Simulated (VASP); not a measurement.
Set up this calculation in VASP 6.6.1, as the native input.

```yaml
Task: relaxation of the atoms
Functional: PBE
Potentials_or_basis: VASP PAW PBE potentials, release 64 (Hf_pv)
Cutoff: 520 eV
k_mesh: 12 × 12 × 1
Occupations: fermi-dirac, width 0.1 eV
Spin: no spin polarisation
Dipole_correction: yes
Further_INCAR_settings: ALGO = Normal; EDIFF = 1e-07; IBRION = 2; EDIFFG = -0.01; NSW = 32
```

The structure of Hf lies in POSCAR:

```
Hf
1.0
    3.2032284304      0.0000000000      0.0000000000
   -1.6016142152      2.7740771949      0.0000000000
    0.0000000000      0.0000000000     21.0730000000
Hf
3
Direct
    0.0000000000      0.0000000000      0.3843068753
    0.3333333333      0.6666666667      0.5000000005
    0.0000000000      0.0000000000      0.6156931243
```

One way to write it, as run:

INCAR

```
SYSTEM = Hf
PREC = Accurate ; ENCUT = 520
EDIFF = 1E-7 ; ISMEAR = -1
SIGMA = 0.1 ; LREAL = .FALSE.
LASPH = .TRUE. ; NELM = 80
ALGO = Normal ; ISIF = 2
LWAVE = .FALSE. ; LCHARG = .FALSE.
LDIPOL = .TRUE. ; IDIPOL = 3
DIPOL = 0.5 0.5 0.500 ; GGA = PE
IBRION = 2 ; NSW = 32
EDIFFG = -0.01
```

KPOINTS

```
regular mesh
0
G
  12 12 1
  0 0 0
```

Potentials or basis: VASP PAW PBE potentials, release 64 (Hf_pv).

Run with:

```sh
$ cat potpaw_PBE.64/Hf_pv/POTCAR > POTCAR
$ mpirun -np 1 vasp_std > vasp.out
```

Results of the run:

```yaml
Energy_gained_by_relaxing: 0.1 meV/atom
Ionic_steps: 3
Largest_force_after_relaxing: 0.010 eV/Å
Band_gap_on_the_k_mesh: zero (bands 15 and 16 overlap by 1.28 eV)
```

Caveat: spin-orbit coupling is left out, which moves the levels of the heavy elements.

Run time: 2.9 min on 1 thread of Intel(R) Xeon(R) Platinum 8259CL CPU @ 2.50GHz (Skylake/Cascade Lake) (shared host), peak memory 0.31 GiB.
